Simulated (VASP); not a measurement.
# MnSi4C (P4/mmm) in VASP: further runs

Runs on MnSi4C. Level: PBE. Tasks: single point, relaxation of cell and atoms.

Program: VASP 6.6.1. These are calculated values, not measurements. Logs are shortened: lines on timing, memory, paths and dates and some standing lists are left out, and cuts for length are marked.

## Step 1: The cell of the first run

Symmetry: P4/mmm, No. 123, tetragonal system. Conventional cell: a = 3.860 Å, b = 3.860 Å, c = 4.955 Å, α = 90.00°, β = 90.00°, γ = 90.00°. Within 3.0 Å of Mn (site symmetry 4/mmm) lie 8 Si at 2.31 Å. Si (site symmetry 2mm) has 2 C at 2.28 Å and 2 Mn at 2.31 Å and 6 Si at 2.43 to 2.73 Å within 3.0 Å. C (site symmetry 4/mmm) has 8 Si at 2.28 Å within 3.0 Å.

The cell was generated, and may not be a known phase.

## Step 2: Single point, PBE, collinear spin, ferromagnetic start

File INCAR:

```
SYSTEM = MnSi4C
PREC = Accurate
ENCUT = 520
EDIFF = 1E-6
ISMEAR = 0
SIGMA = 0.1
LREAL = .FALSE.
LASPH = .TRUE.
NELM = 150
ALGO = Normal
ISIF = 2
LWAVE = .FALSE.
LCHARG = .FALSE.
ISPIN = 2
MAGMOM = 4 0 0 0 0 0
LORBIT = 11
LMAXMIX = 4
GGA = PE
NBANDS = 30
```

File KPOINTS:

```
Automatic mesh
0
G
  6 6 4
  0 0 0
```

File POSCAR:

```
MnSi4C
1.0
    3.8599388508      0.0000000000      0.0000000000
    0.0000000000      3.8599388508      0.0000000000
    0.0000000000      0.0000000000      4.9547166835
Mn Si C
1 4 1
Direct
    0.5000000000      0.5000000000      0.5000000000
    0.0000000000      0.5000000000      0.7543586427
    0.5000000000      0.0000000000      0.7543586427
    0.0000000000      0.5000000000      0.2456413573
    0.5000000000      0.0000000000      0.2456413573
    0.0000000000      0.0000000000      0.0000000000
```

Potentials or basis: VASP PAW PBE potentials, release 64 (Mn_pv, Si, C).

On the command line:

```bash
$ cat potpaw_PBE.64/Mn_pv/POTCAR potpaw_PBE.64/Si/POTCAR potpaw_PBE.64/C/POTCAR > POTCAR
$ mpirun -np 1 vasp_std > vasp.out
```

OUTCAR:

```text
SYSTEM = MnSi4C
   PREC = Accurate
   ENCUT = 520
   EDIFF = 1E-6
   ISMEAR = 0
   LREAL = .FALSE.
   LASPH = .TRUE.
   NELM = 150
   ISIF = 2
   ISPIN = 2
   LORBIT = 11
   GGA = PE

 ion  position               nearest neighbor table
   1  0.500  0.500  0.500-   2 2.31   3 2.31   4 2.31   5 2.31   3 2.31   5 2.31   2 2.31   4 2.31

   2  0.000  0.500  0.754-   6 2.28   6 2.28   1 2.31   1 2.31   4 2.43   4 2.52   3 2.73   3 2.73
                             3 2.73   3 2.73
   3  0.500  0.000  0.754-   6 2.28   6 2.28   1 2.31   1 2.31   5 2.43   5 2.52   2 2.73   2 2.73
                             2 2.73   2 2.73
   4  0.000  0.500  0.246-   6 2.28   6 2.28   1 2.31   1 2.31   2 2.43   2 2.52   5 2.73   5 2.73
                             5 2.73   5 2.73
   5  0.500  0.000  0.246-   6 2.28   6 2.28   1 2.31   1 2.31   3 2.43   3 2.52   4 2.73   4 2.73
                             4 2.73   4 2.73
   6  0.000  0.000  0.000-   2 2.28   3 2.28   4 2.28   5 2.28   2 2.28   4 2.28   3 2.28   5 2.28

  LATTYP: Found a simple tetragonal cell.
 ALAT       =     3.8599388508
 C/A-ratio  =     1.2836256933

  Lattice vectors:

 A1 = (   3.8599388508,   0.0000000000,   0.0000000000)
 A2 = (   0.0000000000,   3.8599388508,   0.0000000000)
 A3 = (   0.0000000000,   0.0000000000,   4.9547166835)

Analysis of symmetry for initial positions (statically):
=====================================================================
 Subroutine PRICEL returns:
 Original cell was already a primitive cell.

 Routine SETGRP: Setting up the symmetry group for a
 simple tetragonal supercell.

 Subroutine GETGRP returns: Found 16 space group operations
 (whereof 16 operations were pure point group operations)
 out of a pool of 16 trial point group operations.

The static configuration has the point symmetry D_4h.

Analysis of symmetry for dynamics (positions and initial velocities):
=====================================================================
 Subroutine PRICEL returns:
 Original cell was already a primitive cell.

 Routine SETGRP: Setting up the symmetry group for a
 simple tetragonal supercell.

 Subroutine GETGRP returns: Found 16 space group operations
 (whereof 16 operations were pure point group operations)
 out of a pool of 16 trial point group operations.

The dynamic configuration has the point symmetry D_4h.

Analysis of structural, dynamic, and magnetic symmetry:
=====================================================================
 Subroutine PRICEL returns:
 Original cell was already a primitive cell.

 Routine SETGRP: Setting up the symmetry group for a
 simple tetragonal supercell.

 Subroutine GETGRP returns: Found 16 space group operations
 (whereof 16 operations were pure point group operations)
 out of a pool of 16 trial point group operations.

The overall configuration has the point symmetry D_4h.

 Subroutine INISYM returns: Found 16 space group operations
 (whereof 16 operations are pure point group operations),
 and found     1 'primitive' translations

----------------------------------------------------------------------------------------

                                     Primitive cell

  volume of cell :      73.8210

  direct lattice vectors                    reciprocal lattice vectors
     3.859938851  0.000000000  0.000000000     0.259071462  0.000000000  0.000000000
     0.000000000  3.859938851  0.000000000     0.000000000  0.259071462  0.000000000
     0.000000000  0.000000000  4.954716684     0.000000000  0.000000000  0.201827887

  length of vectors
     3.859938851  3.859938851  4.954716684     0.259071462  0.259071462  0.201827887

  position of ions in fractional coordinates (direct lattice)
     0.500000000  0.500000000  0.500000000
     0.000000000  0.500000000  0.754358643
     0.500000000  0.000000000  0.754358643
     0.000000000  0.500000000  0.245641357
     0.500000000  0.000000000  0.245641357
     0.000000000  0.000000000  0.000000000

  ion indices of the primitive-cell ions
   primitive index   ion index
                 1           1
                 2           2
                 3           3
[... 55 lines left out ...]
  0.500000  0.000000  0.500000      2.000000
 [... further k-points ...]
   k-points           NKPTS =     30   k-points in BZ     NKDIM =     30   number of bands    NBANDS=     30
   number of dos      NEDOS =    301   number of ions     NIONS =      6
   total plane-waves  NPLWV =  36000
   dimension x,y,z NGX =    30 NGY =   30 NGZ =   40
   dimension x,y,z NGXF=    60 NGYF=   60 NGZF=   80
   ions per type =               1   4   1
   NGX,Y,Z   is equivalent  to a cutoff of  12.92, 12.92, 13.42 a.u.
   NGXF,Y,Z  is equivalent  to a cutoff of  25.84, 25.84, 26.84 a.u.
 SYSTEM =  MnSi4C
   PREC   = accura    normal or accurate (medium, high low for compatibility)
   ISTART =      0    job   : 0-new  1-cont  2-samecut
   ICHARG =      2    charge: 1-file 2-atom 10-const
   ISPIN  =      2    spin polarized calculation?
   LNONCOLLINEAR =      F non collinear calculations
   LSORBIT =      F    spin-orbit coupling
   LASPH  =      T    aspherical Exc in radial PAW
   ENCUT  =  520.0 eV  38.22 Ry    6.18 a.u.   7.18  7.18  9.21*2*pi/ulx,y,z
   NELM   =    150;   NELMIN=  2; NELMDL= -5     # of ELM steps
   EDIFF  = 0.1E-05   stopping-criterion for ELM
   LREAL  =      F    real-space projection
   EDIFFG = 0.1E-04   stopping-criterion for IOM
   NSW    =      0    number of steps for IOM
   IBRION =     -1    ionic relax: 0-MD 1-quasi-New 2-CG
   NFREE  =      0    steps in history (QN), initial steepest desc. (CG)
   ISIF   =      2    stress and relaxation
   ISYM   =      2    0-nonsym 1-usesym 2-fastsym
   POTIM  = 0.5000    time-step for ionic-motion
   TEBEG  =    0.0;   TEEND  =   0.0 temperature during run
   PSTRESS=    0.0 pullay stress
   NELECT =      33.0000    total number of electrons
   NUPDOWN=      -1.0000    fix difference up-down
   EMIN   =  10.00;   EMAX   =-10.00  energy-range for DOS
   EFERMI =   0.00;   METHOD = LEGACY
   ISMEAR =     0;   SIGMA  =   0.10  broadening in eV -4-tet -1-fermi 0-gaus
   EFERMI_NEDOS =   21; number of points for ismear=-14 and -15
   IALGO  =     38    algorithm
   IMIX   =      4    mixing-type and parameters
     AMIX     =   0.40;   BMIX     =  1.00
     AMIX_MAG =   1.60;   BMIX_MAG =  1.00
  volume/ion in A,a.u.               =      12.30        83.03
  Fermi-wavevector in a.u.,A,eV,Ry     =   1.251756  2.365475 21.318865  1.566892
  Thomas-Fermi vector in A             =   2.385688
   LORBIT       =     11    0 simple, 1 ext, 2 COOP (PROOUT), +10 PAW based schemes
   GGA     = PE    functional components
   LHFCALC =     F    Hartree Fock is set to
   AEXX    =    0.0000 exact exchange contribution
   IVDW    =     0    specifies the selected vdW correction
   LEPSILON=     F    determine dielectric tensor
   LRPA    =     F    only Hartree local field effects (RPA)
 spin polarized calculation
 Gauss-broadening in eV      SIGMA  =   0.10
  energy-cutoff  :      520.00
  volume of cell :       73.82
 maximum number of plane-waves:      2008
 NGX is ok and might be reduce to    30
   NGX = 15   NGY = 15   NGZ = 19

 number of electron      32.9999993 magnetization      -0.0000072

 number of electron      32.9999993 magnetization       0.0001997

 Free energy of the ion-electron system (eV)
  ---------------------------------------------------
  ext. energy  EPLUGINS =         0.00000000
  ---------------------------------------------------
  free energy    TOTEN  =       -38.27400108 eV

  energy without entropy =      -38.26077771  energy(sigma->0) =      -38.26738939

 E-fermi :   9.5832     XC(G=0): -11.6582

 val. band max:        9.5531725738   @ k =   0.0000   0.0000   0.5000
 cond. band min:       9.5944339509   @ k =   0.3333   0.1667   0.2500
 fundamental gap:      0.0412613770
 Fermi energy:         9.5832213387

 spin component 1

 k-point     1 :       0.0000    0.0000    0.0000
  band No.  band energies     occupation
      1     -37.6502      1.00000
      2     -37.5484      1.00000
      3     -37.5484      1.00000
      4      -5.1305      1.00000
      5       0.8296      1.00000
      6       0.9888      1.00000
[... 733 lines left out ...]
     27      16.4213      0.00000
     28      17.3823      0.00000

 [... further k-points ...]

 spin component 2

 k-point     1 :       0.0000    0.0000    0.0000
  band No.  band energies     occupation
      1     -37.6501      1.00000
      2     -37.5484      1.00000
      3     -37.5484      1.00000
      4      -5.1304      1.00000
      5       0.8297      1.00000
      6       0.9888      1.00000
[... 733 lines left out ...]
     27      16.4213      0.00000
     28      17.3824      0.00000

 [... further k-points ...]

 [bands above 28 left out]

------------------------ aborting loop because EDIFF is reached ----------------------------------------

  FORCE on cell =-STRESS in cart. coord.  units (eV):
  Direction    XX          YY          ZZ          XY          YZ          ZX
  --------------------------------------------------------------------------------------
  -------------------------------------------------------------------------------------
  Total       -0.0251963     -0.0251963     -0.0432413      0.0000000      0.0000000     -0.0000000
  in kB       -0.5468483     -0.5468483     -0.9384899      0.0000000      0.0000000     -0.0000000
  external PRESSURE =      -0.6773955 kB  Pullay stress =       0.0000000 kB

 VOLUME and BASIS-vectors are now :
 -----------------------------------------------------------------------------
  energy-cutoff  :      520.00
  volume of cell :       73.82
      direct lattice vectors                 reciprocal lattice vectors
     3.859938851  0.000000000  0.000000000     0.259071462  0.000000000  0.000000000
     0.000000000  3.859938851  0.000000000     0.000000000  0.259071462  0.000000000
     0.000000000  0.000000000  4.954716684     0.000000000  0.000000000  0.201827887

 POSITION                                       TOTAL-FORCE (eV/Angst)
 -----------------------------------------------------------------------------------
      1.92997      1.92997      2.47736        -0.000000      0.000000      0.000000
      0.00000      1.92997      3.73763         0.000000      0.000000      0.011860
      1.92997      0.00000      3.73763        -0.000000      0.000000      0.011860
      0.00000      1.92997      1.21708        -0.000000      0.000000     -0.011860
      1.92997      0.00000      1.21708        -0.000000     -0.000000     -0.011860
      0.00000      0.00000      0.00000        -0.000000      0.000000      0.000000
 -----------------------------------------------------------------------------------
    total drift:                                0.000000      0.000000      0.000000

  FREE ENERGIE OF THE ION-ELECTRON SYSTEM (eV)
  ---------------------------------------------------
  free  energy   TOTEN  =       -38.2740010795 eV

  energy  without entropy=      -38.2607777098  energy(sigma->0) =      -38.26738939

 total charge

# of ion       s       p       d       tot
------------------------------------------
    1        0.399   6.500   5.491  12.390
    2        0.759   0.829   0.000   1.588
    3        0.759   0.829   0.000   1.588
    4        0.759   0.829   0.000   1.588
    5        0.759   0.829   0.000   1.588
    6        0.907   1.339   0.000   2.246
--------------------------------------------------
tot          4.343  11.154   5.491  20.988

 magnetization (x)

# of ion       s       p       d       tot
------------------------------------------
    1       -0.000   0.000   0.000   0.000
    2        0.000  -0.000   0.000   0.000
    3        0.000  -0.000   0.000   0.000
    4        0.000  -0.000   0.000   0.000
    5        0.000  -0.000   0.000   0.000
    6        0.000   0.000   0.000   0.000
--------------------------------------------------
tot          0.000   0.000   0.000   0.000
```

Run time: 3.7 min. Hardware: 1 thread of Intel Xeon 8259CL, shared host; peak memory 0.27 GiB.

What came out:

- Free energy: -38.2740 eV
- Pressure: -0.1 GPa
- Largest force: 0.012 eV/Å
- Net moment: 0.00 μB per cell
- Valence electrons inside the program's atomic spheres: Mn 12.39; Si 1.59; C 2.25

Forces on the atoms (eV/Å):
```
Mn   0.000  0.000  0.000
Si   0.000  0.000  0.012
Si   0.000  0.000  0.012
Si   0.000  0.000 -0.012
Si   0.000  0.000 -0.012
C    0.000  0.000  0.000
```

Caveat: the moments typed at the start vanished in this run.

## Step 3: Relaxation of cell and atoms, PBE

File INCAR:

```
PREC = Accurate
ENCUT = 600
EDIFF = 1E-7
ISMEAR = 0
SIGMA = 0.1
LREAL = F
LASPH = T
NELM = 60
ALGO = Normal
ISIF = 3
LWAVE = F
LCHARG = F
GGA = PE
IBRION = 2
NSW = 100
EDIFFG = -0.01
```

File KPOINTS:

```
Automatic mesh
0
Gamma
  10 10 8
```

POSCAR is that of step 2.

Potentials or basis: VASP PAW PBE potentials, release 64 (Mn_pv, Si, C).

On the command line:

```bash
$ cat potpaw_PBE.64/Mn_pv/POTCAR potpaw_PBE.64/Si/POTCAR potpaw_PBE.64/C/POTCAR > POTCAR
$ mpirun -np 1 vasp_std > vasp.out
```

Wall time 17 min (1 thread of Intel Xeon 8259CL, shared host); peak memory 0.34 GiB.

The run converged. Its results:

```yaml
Free_energy: -38.2664 eV
Relaxed_volume: 12.28 Å³/atom
Relaxed_cell: a = 3.835 Å, b = 3.835 Å, c = 5.008 Å, α = 90.00°, β = 90.00°, γ = 90.00°
Space_group_after_relaxing_to_0.1_Å: P4/mmm (No. 123)
Energy_gained_by_relaxing: 3.2 meV/atom
Ionic_steps: 7
Pressure_after_relaxing: 0.0 GPa
Band_gap_on_the_k_mesh: zero (an odd number of electrons rules out a gap without spin polarisation)
```

The path:
| step | energy change (eV) | largest force (eV/Å) | pressure (GPa) | volume (Å³) |
| --- | --- | --- | --- | --- |
| 1 | 0.0000 | 0.3243 | -0.31 | 73.82 |
| 2 | -0.0180 | 0.0285 | 0.30 | 73.57 |
| 3 | -0.0185 | 0.0393 | 0.46 | 73.51 |
| 4 | -0.0185 | 0.0316 | 0.44 | 73.52 |
| 5 | -0.0190 | 0.0021 | -0.43 | 73.87 |
| 6 | -0.0192 | 0.0121 | -0.14 | 73.75 |
| 7 | -0.0193 | 0.0001 | 0.01 | 73.68 |

Final structure:
```yaml
crystal:
  lattice:
    - [3.83545, 0.00000, 0.00000]
    - [0.00000, 3.83545, 0.00000]
    - [0.00000, 0.00000, 5.00837]
  atoms:
    - { symbol: Mn, position: [0.50000, 0.50000, 0.50000] }
    - { symbol: Si, position: [0.00000, 0.50000, 0.75079] }
    - { symbol: Si, position: [0.50000, 0.00000, 0.75079] }
    - { symbol: Si, position: [0.00000, 0.50000, 0.24921] }
    - { symbol: Si, position: [0.50000, 0.00000, 0.24921] }
    - { symbol: C, position: [0.00000, 0.00000, 0.00000] }
```

Levels at points of the mesh, in eV from the Fermi level:
| k point | band 13 | band 14 | band 15 | band 16 | band 17 | band 18 | band 19 | band 20 |
| --- | --- | --- | --- | --- | --- | --- | --- | --- |
| (0.00, 0.00, 0.00) | -2.64 | -0.66 | 0.01 | 0.24 | 0.24 | 0.55 | 1.36 | 2.91 |
| (0.50, 0.00, 0.00) | -2.30 | -1.41 | -1.40 | -0.99 | -0.71 | 2.06 | 2.70 | 3.30 |
| (0.50, 0.50, 0.00) | -3.72 | -2.62 | -1.13 | -0.73 | 1.57 | 1.57 | 2.22 | 2.81 |
| (0.00, 0.00, 0.50) | -2.42 | -1.44 | -1.44 | -1.25 | -0.62 | -0.16 | 2.93 | 4.09 |
| (0.50, 0.00, 0.50) | -2.27 | -1.21 | -1.14 | -0.79 | -0.17 | 2.82 | 2.84 | 3.05 |
| (0.50, 0.50, 0.50) | -2.06 | -1.12 | -0.90 | -0.39 | 2.14 | 2.44 | 2.44 | 3.72 |

Caveat: the run has no spin polarisation. Spin polarisation is off, so any magnetic state and its effect on volume and gap are missing.

The gap in the log of VASP goes by the Fermi energy; the results here count the filled bands.